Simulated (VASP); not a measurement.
Input of a VASP 6.6.1 run:

The input INCAR:

```
ALGO     = Normal         # electronic algorithm
EDIFF    = 1E-7           # SCF threshold, eV
ENCUT    = 520            # plane-wave cutoff, eV
GGA      = PE             # functional
ISIF     = 2              # what is computed and relaxed
ISMEAR   = -1             # smearing method
ISYM     = 0            
LASPH    = True           # aspherical terms in the spheres
LCHARG   = False          # write CHGCAR
LREAL    = Auto         
LWAVE    = False          # write WAVECAR
NBANDS   = 98             # bands
NELM     = 60             # most SCF steps
PREC     = Accurate       # precision mode
SIGMA    = 0.2396         # smearing width, eV
```

The input KPOINTS:

```
Automatic mesh
0
Gamma
  1 1 1
  0.25 0.25 0.25
```

POSCAR

```
TiCo
1.0
    6.2119360000     -0.0237870000      0.0571590000
   -0.0237870000      6.3309150000     -0.1234120000
    0.0571590000     -0.1234120000      6.2827850000
Ti Co
8 8
Direct
    0.0225479776      0.3085122457      0.8801936233
    0.2023862297      0.5719308824      0.2562363569
    0.0263335217     -0.0348885982      0.1315095345
    0.2598692217      0.2088089417      0.4800112791
    0.5611851783      0.5390560689      0.8982857449
    0.5760087215      0.9405210220      0.1230927841
    0.7542498483      0.8175725691      0.6589480778
    0.7009361757      0.2208116602      0.5483962921
    0.3045430395      0.8314001747      0.4456104073
    0.8235213810      0.6419346694      0.0945185587
    0.9379701851      0.6824282155      0.4816592312
    0.4576861324      0.2788800838      0.1094798353
    0.2762866344      0.0291471723      0.8012287295
    0.9238913912      0.3155191521      0.3321097478
    0.1929294824      0.6573199841      0.8815247566
    0.5652882601      0.5389574088      0.3555815614
```

Potentials or basis: VASP PAW PBE potentials, release 64 (Ti_sv, Co).

Run with:

```bash
$ cat potpaw_PBE.64/Ti_sv/POTCAR potpaw_PBE.64/Co/POTCAR > POTCAR
$ mpirun -np 1 vasp_std > vasp.out
```

Estimate the pressure.

0.0 GPa.

What does it give for the largest force?

4.903 eV/Å.

Stress tensor (GPa, compression positive):
```
-0.03 -1.35 -4.72
-1.35  2.89  2.86
-4.72  2.86 -2.88
```

Caveat: the k points lie up to 1.01 Å⁻¹ apart, too coarse for converged energies, forces and pressures; atoms lie so close that the PAW spheres overlap strongly, which falsifies energies and pressures; the atoms stand as in a frame of molecular dynamics; the run has no spin polarisation. Spin polarisation is off, so any magnetic state and its effect on volume and gap are missing.

Run time: the PBE single point behind this (16 atoms in its input) took 3.7 min of wall time on one MPI rank of Intel Xeon 8259CL. The host was shared with other jobs, which can slow a run.
